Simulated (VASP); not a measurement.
# AlNi (Pm-3m) in VASP: single point with r2SCAN+rVV10

Aim: the single point of AlNi with r2SCAN+rVV10.

All numbers are computed with VASP 6.6.1; they aren't measurements. Logs are shortened: lines on timing, memory, paths and dates and some standing lists are left out, and cuts for length are marked.

## (1) The cell of the first run

It takes space group Pm-3m (No. 221, cubic). Conventional cell: a = 2.857 Å, b = 2.857 Å, c = 2.857 Å, α = 90.00°, β = 90.00°, γ = 90.00°. Within 3.3 Å of Ni (site symmetry m-3m) lie 8 Al at 2.47 Å and 6 Ni at 2.86 Å. Within 3.3 Å of Al (site symmetry m-3m) lie 8 Ni at 2.47 Å and 6 Al at 2.86 Å.

## (2) Single point, r2SCAN+rVV10

The input, POSCAR:

```
AlNi
1.0
    2.8572926619      0.0000000000      0.0000000000
    0.0000000000      2.8572926619      0.0000000000
    0.0000000000      0.0000000000      2.8572926619
Ni Al
1 1
Direct
    0.0000000000      0.0000000000      0.0000000000
    0.5000000000      0.5000000000      0.5000000000
```

The input, INCAR.step1:

```
SYSTEM = AlNi
PREC     = Accurate       ! precision mode
ENCUT    = 660            ! plane-wave cutoff, eV
ISMEAR   = 0              ! smearing method
SIGMA    = 0.1            ! smearing width, eV
LREAL    = .False.        ! projectors in reciprocal space
LASPH    = .True.         ! aspherical terms in the spheres
NELM     = 120            ! most SCF steps
NBANDS   = 14             ! bands
GGA      = PE             ! functional
ALGO     = Normal         ! electronic algorithm
EDIFF    = 1E-5           ! SCF threshold, eV
LWAVE    = .True.         ! write WAVECAR
LCHARG   = .False.        ! write CHGCAR
GGA_COMPAT= .False.
```

The input, INCAR.step2:

```
SYSTEM = AlNi
PREC     = Accurate       ! precision mode
ENCUT    = 660            ! plane-wave cutoff, eV
EDIFF    = 1E-6           ! SCF threshold, eV
ISMEAR   = 0              ! smearing method
SIGMA    = 0.1            ! smearing width, eV
LREAL    = .False.        ! projectors in reciprocal space
LASPH    = .True.         ! aspherical terms in the spheres
NELM     = 120            ! most SCF steps
ALGO     = Normal         ! electronic algorithm
ISIF     = 2              ! what is computed and relaxed
LWAVE    = .False.        ! write WAVECAR
LCHARG   = .False.        ! write CHGCAR
METAGGA  = R2SCAN         ! meta-GGA
LMIXTAU  = .True.       
LUSE_VDW = .True.       
IVDW_NL  = 2            
BPARAM   = 11.95        
CPARAM   = 0.0093       
NBANDS   = 14             ! bands
ISTART   = 1            
GGA_COMPAT= .False.
```

The input, KPOINTS:

```
Automatic mesh
0
Gamma
  14 14 14
  0 0 0
```

Potentials or basis: VASP PAW PBE potentials, release 64 (Ni, Al).

Started as:

```
$ cat potpaw_PBE.64/Ni/POTCAR potpaw_PBE.64/Al/POTCAR > POTCAR
$ cp INCAR.step1 INCAR
$ mpirun -np 1 vasp_std > vasp.out
$ cp INCAR.step2 INCAR
$ mpirun -np 1 vasp_std > vasp.out
```

OUTCAR:

```text
SYSTEM = AlNi
   PREC = Accurate
   ENCUT = 660
   EDIFF = 1E-6
   ISMEAR = 0
   LREAL = .False.
   LASPH = .True.
   NELM = 120
   ISIF = 2
   METAGGA = R2SCAN
   IVDW_NL = 2
   BPARAM = 11.95
   ISTART = 1

 ion  position               nearest neighbor table
   1  0.000  0.000  0.000-   2 2.47   2 2.47   2 2.47   2 2.47   2 2.47   2 2.47   2 2.47   2 2.47

   2  0.500  0.500  0.500-   1 2.47   1 2.47   1 2.47   1 2.47   1 2.47   1 2.47   1 2.47   1 2.47

  LATTYP: Found a simple cubic cell.
 ALAT       =     2.8572926619

  Lattice vectors:

 A1 = (   2.8572926619,   0.0000000000,   0.0000000000)
 A2 = (   0.0000000000,   2.8572926619,   0.0000000000)
 A3 = (   0.0000000000,   0.0000000000,   2.8572926619)

Analysis of symmetry for initial positions (statically):
=====================================================================
 Subroutine PRICEL returns:
 Original cell was already a primitive cell.

 Routine SETGRP: Setting up the symmetry group for a
 simple cubic supercell.

 Subroutine GETGRP returns: Found 48 space group operations
 (whereof 48 operations were pure point group operations)
 out of a pool of 48 trial point group operations.

The static configuration has the point symmetry O_h .

Analysis of symmetry for dynamics (positions and initial velocities):
=====================================================================
 Subroutine PRICEL returns:
 Original cell was already a primitive cell.

 Routine SETGRP: Setting up the symmetry group for a
 simple cubic supercell.

 Subroutine GETGRP returns: Found 48 space group operations
 (whereof 48 operations were pure point group operations)
 out of a pool of 48 trial point group operations.

The dynamic configuration has the point symmetry O_h .

 Subroutine INISYM returns: Found 48 space group operations
 (whereof 48 operations are pure point group operations),
 and found     1 'primitive' translations

----------------------------------------------------------------------------------------

                                     Primitive cell

  volume of cell :      23.3273

  direct lattice vectors                    reciprocal lattice vectors
     2.857292662  0.000000000  0.000000000     0.349981650  0.000000000  0.000000000
     0.000000000  2.857292662  0.000000000     0.000000000  0.349981650  0.000000000
     0.000000000  0.000000000  2.857292662     0.000000000  0.000000000  0.349981650

  length of vectors
     2.857292662  2.857292662  2.857292662     0.349981650  0.349981650  0.349981650

  position of ions in fractional coordinates (direct lattice)
     0.000000000  0.000000000  0.000000000
     0.500000000  0.500000000  0.500000000

  ion indices of the primitive-cell ions
   primitive index   ion index
                 1           1
                 2           2

----------------------------------------------------------------------------------------

 KPOINTS: Automatic mesh

Automatic generation of k-mesh.
 Grid dimensions read from file:
 generate k-points for:   14   14   14

 Generating k-lattice:

  Cartesian coordinates                     Fractional coordinates (reciprocal lattice)
     0.024998689  0.000000000  0.000000000     0.071428571  0.000000000  0.000000000
     0.000000000  0.024998689  0.000000000     0.000000000  0.071428571  0.000000000
     0.000000000  0.000000000  0.024998689     0.000000000  0.000000000  0.071428571

  Length of vectors
     0.024998689  0.024998689  0.024998689

  Shift w.r.t. Gamma in fractional coordinates (k-lattice)
     0.000000000  0.000000000  0.000000000

 Subroutine IBZKPT returns following result:
 ===========================================

 Found    120 irreducible k-points:

 Following reciprocal coordinates:
            Coordinates               Weight
  0.000000  0.000000  0.000000      1.000000
  0.071429  0.000000  0.000000      6.000000
  0.142857  0.000000  0.000000      6.000000
  0.214286  0.000000  0.000000      6.000000
  0.285714  0.000000  0.000000      6.000000
  0.357143  0.000000  0.000000      6.000000
[... 16 lines left out ...]
  0.285714  0.214286  0.000000     24.000000
  0.357143  0.214286  0.000000     24.000000
 [... further k-points ...]
   k-points           NKPTS =    120   k-points in BZ     NKDIM =    120   number of bands    NBANDS=     14
   number of dos      NEDOS =    301   number of ions     NIONS =      2
   total plane-waves  NPLWV =  13824
   dimension x,y,z NGX =    24 NGY =   24 NGZ =   24
   dimension x,y,z NGXF=    48 NGYF=   48 NGZF=   48
   ions per type =               1   1
   NGX,Y,Z   is equivalent  to a cutoff of  13.96, 13.96, 13.96 a.u.
   NGXF,Y,Z  is equivalent  to a cutoff of  27.93, 27.93, 27.93 a.u.
 SYSTEM =  AlNi
   PREC   = accura    normal or accurate (medium, high low for compatibility)
   ISTART =      1    job   : 0-new  1-cont  2-samecut
   ICHARG =      0    charge: 1-file 2-atom 10-const
   ISPIN  =      1    spin polarized calculation?
   LNONCOLLINEAR =      F non collinear calculations
   LSORBIT =      F    spin-orbit coupling
   LASPH  =      T    aspherical Exc in radial PAW
   ENCUT  =  660.0 eV  48.51 Ry    6.96 a.u.   5.99  5.99  5.99*2*pi/ulx,y,z
   NELM   =    120;   NELMIN=  2; NELMDL=  0     # of ELM steps
   EDIFF  = 0.1E-05   stopping-criterion for ELM
   LREAL  =      F    real-space projection
   EDIFFG = 0.1E-04   stopping-criterion for IOM
   NSW    =      0    number of steps for IOM
   IBRION =     -1    ionic relax: 0-MD 1-quasi-New 2-CG
   NFREE  =      0    steps in history (QN), initial steepest desc. (CG)
   ISIF   =      2    stress and relaxation
   ISYM   =      2    0-nonsym 1-usesym 2-fastsym
   POTIM  = 0.5000    time-step for ionic-motion
   TEBEG  =    0.0;   TEEND  =   0.0 temperature during run
   PSTRESS=    0.0 pullay stress
   NELECT =      13.0000    total number of electrons
   NUPDOWN=      -1.0000    fix difference up-down
   EMIN   =  10.00;   EMAX   =-10.00  energy-range for DOS
   EFERMI =   0.00;   METHOD = LEGACY
   ISMEAR =     0;   SIGMA  =   0.10  broadening in eV -4-tet -1-fermi 0-gaus
   EFERMI_NEDOS =   21; number of points for ismear=-14 and -15
   IALGO  =     38    algorithm
   IMIX   =      4    mixing-type and parameters
     AMIX     =   0.40;   BMIX     =  1.00
     AMIX_MAG =   1.60;   BMIX_MAG =  1.00
  volume/ion in A,a.u.               =      11.66        78.71
  Fermi-wavevector in a.u.,A,eV,Ry     =   1.347208  2.545853 24.694147  1.814969
  Thomas-Fermi vector in A             =   2.474977
   LORBIT       =      0    0 simple, 1 ext, 2 COOP (PROOUT), +10 PAW based schemes
   METAGGA = R2SCAN    functional components
   LHFCALC =     F    Hartree Fock is set to
   AEXX    =    0.0000 exact exchange contribution
   IVDW_NL    =     2    kernel type
   BPARAM     =11.9500
   IVDW    =     0    specifies the selected vdW correction
   LEPSILON=     F    determine dielectric tensor
   LRPA    =     F    only Hartree local field effects (RPA)
 non-spin polarized calculation
 Gauss-broadening in eV      SIGMA  =   0.10
  energy-cutoff  :      660.00
  volume of cell :       23.33
 maximum number of plane-waves:       919
 NGX is ok and might be reduce to    24

 number of electron      13.0000008 magnetization

 Free energy of the ion-electron system (eV)
  ---------------------------------------------------
  ext. energy  EPLUGINS =         0.00000000
  ---------------------------------------------------
  free energy    TOTEN  =       -19.75309427 eV

  energy without entropy =      -19.74800517  energy(sigma->0) =      -19.75054972

 E-fermi :  10.1737     XC(G=0): -13.1608

 val. band max:       10.1523956996   @ k =   0.5000   0.5000   0.2857
 cond. band min:      10.1807864260   @ k =   0.3571   0.2143   0.0714
 fundamental gap:      0.0283907264
 Fermi energy:        10.1736688562

 k-point     1 :       0.0000    0.0000    0.0000
  band No.  band energies     occupation
      1      -1.7055      2.00000
      2       6.7358      2.00000
      3       6.7358      2.00000
      4       8.5509      2.00000
      5       8.5509      2.00000
      6       8.5509      2.00000
      7      16.2016      0.00000
      8      16.2016      0.00000
      9      16.2016      0.00000
     10      18.6786      0.00000
     11      18.6786      0.00000
     12      25.6978      0.00000
     13      32.5298      0.00000
     14      32.5298      0.00000

 k-point     2 :       0.0714    0.0000    0.0000
  band No.  band energies     occupation
      1      -1.6047      2.00000
      2       6.7266      2.00000
      3       6.7605      2.00000
      4       8.5074      2.00000
      5       8.5074      2.00000
      6       8.5555      2.00000
      7      15.1017      0.00000
      8      16.3333      0.00000
      9      16.3333      0.00000
     10      18.6857      0.00000
     11      19.7011      0.00000
     12      26.0270      0.00000
     13      31.4103      0.00000
     14      31.4103      0.00000

 k-point     3 :       0.1429    0.0000    0.0000
  band No.  band energies     occupation
      1      -1.3040      2.00000
      2       6.6735      2.00000
      3       6.8308      2.00000
      4       8.3900      2.00000
      5       8.3900      2.00000
      6       8.5685      2.00000
      7      13.3788      0.00000
      8      16.7163      0.00000
      9      16.7163      0.00000
     10      18.7066      0.00000
     11      21.1577      0.00000
     12      27.0645      0.00000
     13      29.5857      0.00000
     14      29.5857      0.00000
[... 324 lines left out ...]
 k-point    23 :       0.2857    0.2143    0.0000
  band No.  band energies     occupation
      1       0.7240      2.00000
      2       6.3724      2.00000
      3       6.9516      2.00000
      4       7.7751      2.00000
      5       8.1149      2.00000
      6       8.3232      2.00000
      7      10.9586      0.00000
      8      13.6090      0.00000
      9      19.1626      0.00000
     10      19.6605      0.00000
     11      22.6807      0.00000
     12      26.6619      0.00000
     13      27.1589      0.00000
     14      28.7753      0.00000

 k-point    24 :       0.3571    0.2143    0.0000
  band No.  band energies     occupation
      1       1.5468      2.00000
      2       5.6506      2.00000
      3       7.1399      2.00000
      4       7.7213      2.00000
      5       7.9852      2.00000
      6       8.3442      2.00000
      7      10.1150      1.59293
      8      14.2624      0.00000
      9      18.5436      0.00000
     10      20.0848      0.00000
     11      22.6708      0.00000
     12      25.1012      0.00000
     13      27.4466      0.00000
     14      29.1403      0.00000

 [... further k-points ...]

------------------------ aborting loop because EDIFF is reached ----------------------------------------

  FORCE on cell =-STRESS in cart. coord.  units (eV):
  Direction    XX          YY          ZZ          XY          YZ          ZX
  --------------------------------------------------------------------------------------
  -------------------------------------------------------------------------------------
  Total       -0.0178596     -0.0178596     -0.0178596      0.0000000      0.0000000     -0.0000000
  in kB       -1.2266414     -1.2266414     -1.2266414      0.0000000      0.0000000     -0.0000000
  external PRESSURE =      -1.2266414 kB  Pullay stress =       0.0000000 kB

 VOLUME and BASIS-vectors are now :
 -----------------------------------------------------------------------------
  energy-cutoff  :      660.00
  volume of cell :       23.33
      direct lattice vectors                 reciprocal lattice vectors
     2.857292662  0.000000000  0.000000000     0.349981650  0.000000000  0.000000000
     0.000000000  2.857292662  0.000000000     0.000000000  0.349981650  0.000000000
     0.000000000  0.000000000  2.857292662     0.000000000  0.000000000  0.349981650

 POSITION                                       TOTAL-FORCE (eV/Angst)
 -----------------------------------------------------------------------------------
      0.00000      0.00000      0.00000         0.000000      0.000000      0.000000
      1.42865      1.42865      1.42865         0.000000      0.000000      0.000000
 -----------------------------------------------------------------------------------
    total drift:                                0.000000      0.000000      0.000000

  FREE ENERGIE OF THE ION-ELECTRON SYSTEM (eV)
  ---------------------------------------------------
  free  energy   TOTEN  =       -19.7530942701 eV

  energy  without entropy=      -19.7480051705  energy(sigma->0) =      -19.75054972
```

It took 1.7 min on 1 thread of Intel Xeon 8481C, shared host; peak memory 0.26 GiB.

What came out:

```
Free energy            : -19.7531 eV
Pressure               : -0.1 GPa
Band gap on the k mesh : zero (an odd number of electrons rules out a gap without spin polarisation)
```

Levels at points of the mesh, in eV from the Fermi level:
| k point | band 5 | band 6 | band 7 | band 8 | band 9 | band 10 |
| --- | --- | --- | --- | --- | --- | --- |
| (0.00, 0.00, 0.00) | -1.62 | -1.62 | 6.03 | 6.03 | 6.03 | 8.50 |
| (0.50, 0.00, 0.00) | -2.37 | -1.53 | -0.63 | 8.70 | 10.71 | 10.71 |
| (0.50, 0.50, 0.00) | -2.20 | -2.20 | -1.03 | 1.66 | 2.86 | 13.60 |
| (0.50, 0.50, 0.50) | -1.00 | 2.04 | 2.04 | 2.04 | 4.73 | 4.77 |

Caveat: the PAW data sets were made with another functional, which shifts forces and pressure a little. Spin polarisation is off, so any magnetic state and its effect on volume and gap are missing.

The gap in the log of VASP goes by the Fermi energy; the results here count the filled bands.